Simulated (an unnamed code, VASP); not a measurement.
# Two plane-wave programs on MgO

Contents of INCAR:

```
ALGO = Normal ; DIPOL = 0.5 0.5 0.500
EDIFF = 1E-6 ; ENCUT = 520
GGA = CA ; GGA_COMPAT = False
IDIPOL = 3 ; ISIF = 2
ISMEAR = 0 ; LASPH = True
LCHARG = False ; LDIPOL = True
LREAL = False ; LWAVE = False
NBANDS = 11 ; NELM = 120
NELMDL = -8 ; PREC = Accurate
SIGMA = 0.02
```

Contents of KPOINTS:

```
k-points
0
Gamma
  9 9 1
```

The input POSCAR:

```
MgO
1.0
    3.3330000000      0.0000000000      0.0000000000
   -1.6665000000      2.8864626708      0.0000000000
    0.0000000000      0.0000000000     28.0000000000
Mg O
1 1
Direct
    0.3333333333      0.6666666667      0.5178571429
    0.6666666667      0.3333333333      0.4821428571
```

Input for the unnamed code:

```yaml
crystal:
  lattice:
    - [3.333, 0.0, 0.0]
    - [-1.6665, 2.8864626708, 0.0]
    - [0.0, 0.0, 28.0]
  atoms:
    - { symbol: Mg, position: [0.3333333333, 0.6666666667, 0.5178571429] }
    - { symbol: O, position: [0.6666666667, 0.3333333333, 0.4821428571] }
  periodic: [true, true, false]
basis:
  ecutwfc: 420
kpoints:
  mp_grid: { grid: [9, 9, 1] }
hamiltonian:
  xc: lda
scf:
  occupations: { method: gaussian, width: 0.02 }
output:
  forces: true
  stress: true
  eigenvalues: true
```

Alike in both runs: task single point; functional LDA; k mesh 9 × 9 × 1; occupations gaussian, width 0.02 eV; no spin polarisation.

|  | VASP | unnamed code |
| --- | --- | --- |
| version | VASP 6.6.1 | unnamed code |
| potentials or method | VASP PAW LDA potentials, release 64 (Mg, O), cutoff 520 eV | scalar-relativistic, plane waves, PAW |
| valence electrons in the cell | 8 | 16 |

The unnamed code gave:

* gap on the k mesh at the Fermi level (eV): 0.19
* least direct gap on the mesh (eV): 0.19
* rms of the force components (eV/Å): 2.777

Problem. Which values does VASP return?

Solution. gap on the k mesh at the Fermi level (eV): 0.18; least direct gap on the mesh (eV): 0.18; rms of the force components (eV/Å): 2.794.

LDA's correlation is that of Perdew and Zunger in VASP and of Perdew and Wang (1992) in the unnamed code. Atom by atom the forces differ by 0.018 eV/Å (rms over components). VASP's potentials hold 8 valence electrons a cell and the unnamed code's 16, so a difference there can come from the potentials and not from the codes.

How long it took:

|  | unnamed code | VASP |
| --- | --- | --- |
| wall time | 0.76 s | not given |
| run on | 4 threads | 1 core |
| processor | Intel Xeon 6975P-C (Granite Rapids) | Intel Xeon 6975P-C (Granite Rapids) |
| launch command | `dft run input.yaml --threads 4 --pin off --max-ram 12288MiB --backend cpu --events-out ev --progress --plain --runs-dir out` | `mpirun -np 1 vasp_std > vasp.out` |

Each run was timed once on a host shared with other jobs, which can slow it. A run may also have computed things that aren't shown. The unnamed code was a development build.
